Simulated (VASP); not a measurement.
Input of a VASP 6.6.1 run:

The input INCAR:

```
ALGO     = Normal         # electronic algorithm
EDIFF    = 1E-8           # SCF threshold, eV
ENCUT    = 600            # plane-wave cutoff, eV
GGA      = PS             # functional
IBRION   = 6              # ionic algorithm
ISIF     = 3              # what is computed and relaxed
ISMEAR   = 0              # smearing method
LASPH    = True           # aspherical terms in the spheres
LCHARG   = True           # write CHGCAR
LREAL    = False          # projectors in reciprocal space
LWAVE    = False          # write WAVECAR
NELM     = 80             # most SCF steps
NFREE    = 2            
NSW      = 1              # ionic steps
POTIM    = 0.015          # step
PREC     = Accurate       # precision mode
SIGMA    = 0.02           # smearing width, eV
```

File KPOINTS:

```
k-points
0
Gamma
  8 8 8
```

File POSCAR:

```
CuI
1.0
    0.0000000000      3.0763200000      3.0763200000
    3.0763200000      0.0000000000      3.0763200000
    3.0763200000      3.0763200000      0.0000000000
Cu I
1 1
Direct
    0.2500000000      0.2500000000      0.2500000000
    0.0000000000      0.0000000000      0.0000000000
```

Potentials or basis: VASP PAW PBE potentials, release 64 (Cu, I).

Command:

```bash
$ cat potpaw_PBE.64/Cu/POTCAR potpaw_PBE.64/I/POTCAR > POTCAR
$ mpirun -np 1 vasp_std > vasp.out
```

Question: Predict the elastic constants C11, C12, C44.

Answer: 41, 20, 22 GPa.

Question: What does it give for the Voigt bulk modulus?

Answer: 27 GPa.

Question: What does it give for the highest phonon frequency at Γ, LO-TO splitting left out?

Answer: 104 cm⁻¹.

Phonon frequencies in cm⁻¹ (negative: imaginary):
```tsv
q point	frequencies
(0.000, 0.000, 0.000)	0 0 0 104 104 104
```

On the elastic constants: the cell is under a tension of 3.9 GPa (a pressure of −3.9 GPa), the mean of the first three numbers on the first "in kB" line of OUTCAR. With IBRION = 6, VASP's tables follow a convention in which the nine constants of the upper-left block (C11, C12, …, C33) lack the cell's pressure, while stability, moduli and sound speeds follow from the slopes of stress against strain, which include it. So 3.9 GPa was taken from those nine, and the others, such as C44, are unchanged. That makes C11 41 GPa in place of 45, and the Voigt bulk modulus 27 GPa in place of 31.

Caveat: the cell is under stress, which shifts elastic constants; the PAW data sets were made with another functional, which shifts forces and pressure a little.

Cost: the PBEsol elastic-constant run behind this (2 atoms in its input) took 9 min on one MPI rank of Intel Xeon 6975P-C (Granite Rapids). The host was shared, so the time is rough.
